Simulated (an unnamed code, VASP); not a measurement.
## MgI2: VASP beside the unnamed code

Contents of POSCAR:

```
MgI2
1.0
    4.1572130612      0.0000000000      0.0000000000
   -2.0786065306      3.6002521199      0.0000000000
    0.0000000000      0.0000000000      6.8733253065
Mg I
1 2
Direct
    0.0000000000      0.0000000000      0.0000000000
    0.3333333333      0.6666666667      0.2426220900
    0.6666666667      0.3333333333      0.7573779100
```

File INCAR.step1:

```
SYSTEM = MgI2
PREC = Accurate
ENCUT = 520
EDIFF = 1E-5
ISMEAR = 0
SIGMA = 0.01
LREAL = .FALSE.
LASPH = .TRUE.
NELM = 60
ALGO = Normal
ISIF = 2
LWAVE = .TRUE.
GGA = PE
NBANDS = 15
```

INCAR.step2

```
SYSTEM = MgI2
PREC = Accurate
ENCUT = 520
EDIFF = 1E-7
ISMEAR = 0
SIGMA = 0.01
LREAL = .FALSE.
LASPH = .TRUE.
NELM = 60
ALGO = Normal
ISIF = 2
LWAVE = .FALSE.
LCHARG = .TRUE.
GGA = PE
LHFCALC = .TRUE.
AEXX = 0.1
HFSCREEN = 0.2078
PRECFOCK = Normal
LELF = .TRUE.
LVHAR = .TRUE.
ISTART = 1
NBANDS = 15
```

The input KPOINTS:

```
Automatic mesh
0
G
  6 6 2
  0 0 0
```

Input for the unnamed code:

```yaml
crystal:
  lattice:
    - [4.1572130612, 0.0, 0.0]
    - [-2.0786065306, 3.6002521199, 0.0]
    - [0.0, 0.0, 6.8733253065]
  atoms:
    - { symbol: Mg, position: [0.0, 0.0, 0.0] }
    - { symbol: I, position: [0.3333333333, 0.6666666667, 0.24262209] }
    - { symbol: I, position: [0.6666666667, 0.3333333333, 0.75737791] }
kpoints:
  mp_grid: { grid: [6, 6, 2] }
hamiltonian:
  xc:
    exchange: pbe
    correlation: pbe
    exx: { coeff: 0.1, omega: 0.2078 }
scf:
  occupations: { method: fixed }
  n_extra_bands: 4
output:
  forces: true
  stress: true
  eigenvalues: true
```

Alike in both runs: task single point; functional PBE-based screened hybrid with a share of 0.1 of exact exchange and HFSCREEN = 0.2078; k mesh 6 × 6 × 2; no spin polarisation.

|  | VASP | unnamed code |
| --- | --- | --- |
| version | VASP 6.6.1 | unnamed code |
| potentials or method | VASP PAW PBE potentials, release 64 (Mg, I) | plane waves |
| plane-wave cutoff (eV) | 520 | 420 |
| occupations | gaussian, width 0.01 eV | fixed |
| valence electrons in the cell | 16 | 44 |

```csv
,VASP,unnamed code,unnamed code less VASP
gap on the k mesh at the Fermi level (eV),3.90,3.92,+0.023
pressure (GPa),0.8,0.8,+0.08
"traceless stress, the component that is largest in VASP (GPa)",0.13,0.12,-0.007
rms of the force components (eV/Å),0.024,0.018,-0.0063
```

VASP's potentials were made for PBE, not for PBE-based screened hybrid. Atom by atom the forces differ by 0.006 eV/Å (rms over components). VASP's potentials hold 16 valence electrons a cell and the unnamed code's 44, so a difference there can come from the potentials and not from the codes. The unnamed code's warnings: stress exchange threshold loose, stress scf threshold loose.

The k mesh is coarse, so the values compare programs but aren't converged. Neither program's run includes spin-orbit coupling.

Cost of the runs:

- unnamed code: 26 s of wall time on 4 threads of an Arm Neoverse N1, started by `dft run input.yaml --threads 4 --pin off --max-ram 3686MiB --backend cpu --events-out ev --progress --plain --runs-dir out`.

Each run was timed once on a shared host, so it is rough. A run may also have computed things that aren't shown. The unnamed code was a development build. These times show the scale of the cost.
